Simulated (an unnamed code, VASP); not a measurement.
One calculation of SbP5, two programs

```xyz
6
Lattice="4.8733 0.0000 0.0000 -2.4367 4.2204 0.0000 0.0000 0.0000 5.1513" Properties=species:S:1:pos:R:3 pbc="T T T"
Sb    0.0000    0.0000    0.0000
P     2.4367    0.0000    2.5757
P     1.2183    2.1102    2.5757
P    -1.2183    2.1102    2.5757
P     0.0000    2.8136    0.0000
P     2.4367    1.4068    0.0000
```

Change from the starting cell: species swapped into the TmNi5 type (P6/mmm, No. 191).

Alike in both runs: task relaxation of cell and atoms; functional PBE; k mesh 6 × 6 × 4; occupations gaussian, width 0.1 eV; no spin polarisation.

|  | VASP | unnamed code |
| --- | --- | --- |
| version | VASP 6.6.1 | unnamed code |
| potentials or method | VASP PAW PBE potentials, release 64 (Sb, P) | scalar-relativistic, plane waves, PAW |
| plane-wave cutoff (eV) | 600 | 420 |
| valence electrons in the cell | 30 | 40 |

```tsv
	VASP	unnamed code	unnamed code less VASP
gap on the k mesh at the Fermi level, each at its own relaxed structure (eV)	none	none	-
relaxed volume (Å³/atom)	17.31	17.33	+0.017
relaxed length of the cell vector where the two differ most in proportion (Å)	4.869	4.870	+0.0017
```

A gap of «none» marks a metal or a gap that the smearing closes. VASP's potentials hold 30 valence electrons a cell and the unnamed code's 40, so a difference there can come from the potentials and not from the codes.

Neither program's run includes spin-orbit coupling.

How long it took:

- unnamed code: 23 s of wall time on 1 thread of an Intel Xeon at 2.7 GHz, started by `dft run input.yaml --threads 1 --pin off --max-ram 2560MiB --backend cpu --events-out ev --progress --plain --runs-dir out`.

Each run was timed once on a shared host, so it is rough. The unnamed code's time covers its whole relaxation, of 4 steps. The unnamed code was a development build. These times show the scale of the cost.
